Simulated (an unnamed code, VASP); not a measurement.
# As: VASP beside the unnamed code

Contents of INCAR:

```
PREC = Accurate
ENCUT = 600
EDIFF = 1E-7
ISMEAR = 0
SIGMA = 0.1
LREAL = False
LASPH = True
NELM = 100
ALGO = Normal
ISIF = 3
LWAVE = False
LCHARG = False
GGA = PE
IBRION = 2
NSW = 80
EDIFFG = -0.05
```

Contents of KPOINTS:

```
Automatic mesh
0
Gamma
  6 6 4
```

File POSCAR:

```
As
1.0
    1.7745391579     -6.0494959047      0.0000000000
    1.7745391579      6.0494959047      0.0000000000
    0.0000000000      0.0000000000      4.8863381255
As
4
Direct
    0.0940707785      0.9059292215      0.9137202409
    0.5940707785      0.4059292215      0.5862797591
    0.9059292215      0.0940707785      0.0862797591
    0.4059292215      0.5940707785      0.4137202409
```

Input for the unnamed code:

```yaml
crystal:
  lattice:
    - [1.7745391528, -6.0494957944, 0.0]
    - [1.7745391528, 6.0494957944, 0.0]
    - [0.0, 0.0, 4.8863381165]
  atoms:
    - { symbol: As, position: [0.0940707805, 0.9059292195, 0.9137202417] }
    - { symbol: As, position: [0.5940707805, 0.4059292195, 0.5862797583] }
    - { symbol: As, position: [0.9059292195, 0.0940707805, 0.0862797583] }
    - { symbol: As, position: [0.4059292195, 0.5940707805, 0.4137202417] }
basis:
  ecutwfc: 420
kpoints:
  mp_grid: { grid: [6, 6, 4] }
hamiltonian:
  xc: pbe
scf:
  occupations: { method: gaussian, width: 0.1 }
output:
  forces: true
  stress: true
  eigenvalues: true
relax:
  adjacent_minimum: "off"
  f_tol: 0.05
  max_steps: 60
  cell: { stress_tol: 0.5 }
```

Alike in both runs: task relaxation of cell and atoms; functional PBE; k mesh 6 × 6 × 4; occupations gaussian, width 0.1 eV; no spin polarisation.

|  | VASP | unnamed code |
| --- | --- | --- |
| version | VASP 6.6.1 | unnamed code |
| potentials or method | VASP PAW PBE potentials, release 64 (As) | scalar-relativistic, plane waves, PAW |
| plane-wave cutoff (eV) | 600 | 420 |
| valence electrons in the cell | 20 | 60 |

The unnamed code gave:

```
gap on the k mesh at the Fermi level, each at its own relaxed structure (eV)  : 0.09
relaxed volume (Å³/atom)                                                      : 24.05
relaxed length of the cell vector where the two differ most in proportion (Å) : 4.548
```

Which values does VASP return?

gap on the k mesh at the Fermi level, each at its own relaxed structure (eV): 0.18; relaxed volume (Å³/atom): 24.08; relaxed length of the cell vector where the two differ most in proportion (Å): 4.462.

VASP's potentials hold 20 valence electrons a cell and the unnamed code's 60, so a difference there can come from the potentials and not from the codes.

How long it took:

|  | VASP | unnamed code |
| --- | --- | --- |
| wall time | not given | 87 s |
| run on | 1 core | 1 thread |
| processor | Intel Xeon 6975P-C (Granite Rapids) | Intel Xeon at 2.5 GHz (Skylake/Cascade Lake) |
| launch command | `mpirun -np 1 vasp_std > vasp.out` | `dft run input.yaml --threads 1 --pin off --max-ram 2560MiB --backend cpu --events-out ev --progress --plain --runs-dir out` |

Each time is that of a single run on a shared host, so it is rough. The unnamed code's time covers its whole relaxation, of 6 steps. The unnamed code was a development build.
